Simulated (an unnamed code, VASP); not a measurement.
**Cl in VASP and in the unnamed code**

```xyz
2
Lattice="0.0000 3.2358 3.2358 3.2358 0.0000 3.2358 3.2358 3.2358 0.0000" Properties=species:S:1:pos:R:3 pbc="T T T"
Cl    0.0000    0.0000    0.0000
Cl    1.6179    1.6179    1.6179
```

Alike in both runs: task electric field gradients; functional PBE; k mesh 14 × 14 × 14; occupations fermi-dirac, width 0.08 eV; no spin polarisation.

|  | VASP | unnamed code |
| --- | --- | --- |
| version | VASP 6.6.1 | unnamed code |
| potentials or method | VASP PAW PBE potentials, release 64 (Cl), cutoff 520 eV | all-electron PAW with datasets made for the crystal, scalar-relativistic |

```csv
,VASP,unnamed code,unnamed code less VASP
pressure (GPa),0.0,0.0,+0.07
```

The unnamed code ran all-electron here, and VASP with PAW potentials.

Run times:

- unnamed code: 17 s of wall time on 1 thread of an Intel Xeon Platinum 8259CL (Skylake/Cascade Lake), started by `dft run input.yaml --threads 1 --pin off --max-ram 2048MiB --backend cpu --events-out ev --progress --plain --runs-dir out`.

Each time is that of a single run on a host shared with other jobs, which can slow it. A run may also have computed things that aren't shown. The unnamed code was a development build. These times show the scale of the cost.
